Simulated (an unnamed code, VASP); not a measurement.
## Al2Zn: VASP beside the unnamed code

Contents of INCAR:

```
PREC = Accurate ; ENCUT = 520
EDIFF = 1E-7 ; ISMEAR = 0
SIGMA = 0.15 ; LREAL = F
LASPH = T ; NELM = 80
ALGO = Fast ; ISIF = 2
LWAVE = F ; LCHARG = F
NBANDS = 16
```

Contents of KPOINTS:

```
regular mesh
0
Gamma
  18 18 8
```

The input POSCAR:

```
Al2Zn
1.0
    2.8624696324      0.0000000000      0.0000000000
   -1.4312348162      2.4789714193      0.0000000000
    0.0000000000      0.0000000000      5.8803713659
Al Zn
2 1
Direct
    0.3333333333      0.6666666667      0.3282219152
    0.6666666667      0.3333333333      0.6717780848
    0.0000000000      0.0000000000      0.0000000000
```

Input for the unnamed code:

```yaml
crystal:
  lattice:
    - [2.8624696324, 0.0, 0.0]
    - [-1.4312348162, 2.4789714193, 0.0]
    - [0.0, 0.0, 5.8803713659]
  atoms:
    - { symbol: Al, position: [0.3333333333, 0.6666666667, 0.3282219152] }
    - { symbol: Al, position: [0.6666666667, 0.3333333333, 0.6717780848] }
    - { symbol: Zn, position: [0.0, 0.0, 0.0] }
basis:
  ecutwfc: 520.0
kpoints:
  mp_grid: { grid: [18, 18, 8] }
hamiltonian:
  xc: lda
  pseudopotentials: { kind: paw }
scf:
  occupations: { method: gaussian, width: 0.15 }
output:
  forces: true
  stress: true
  eigenvalues: true
```

Alike in both runs: task single point; functional LDA; k mesh 18 × 18 × 8; occupations gaussian, width 0.15 eV; no spin polarisation.

```csv
,VASP,unnamed code
version,VASP 6.6.1,unnamed code
potentials or method,"VASP PAW LDA potentials, release 64 (Al, Zn)","scalar-relativistic, plane waves, PAW"
plane-wave cutoff (eV),520,520
valence electrons in the cell,18,18
```

The unnamed code gave:

* gap on the k mesh at the Fermi level (eV): none
* pressure (GPa): 11.8
* traceless stress, the component that is largest in VASP (GPa): 5.98
* rms of the force components (eV/Å): 0.086

Task: Which values does VASP return?

Result: gap on the k mesh at the Fermi level (eV): none; pressure (GPa): 12.3; traceless stress, the component that is largest in VASP (GPa): 6.10; rms of the force components (eV/Å): 0.080.

LDA's correlation is that of Perdew and Zunger in VASP and of Perdew and Wang (1992) in the unnamed code. Atom by atom the forces differ by 0.006 eV/Å (rms over components). A gap of «none» marks a metal or a gap that the smearing closes.

Time and hardware:

- unnamed code: 19 s of wall time on 1 thread of an Arm Neoverse N1, started by `dft run input.yaml --threads 1 --pin off --max-ram 2048MiB --backend cpu --events-out ev --progress --plain --runs-dir out`.

Each time is that of a single run on a host shared with other jobs, which can slow it. A time includes anything else that the run computed. The unnamed code was a development build. These times show the scale of the cost.
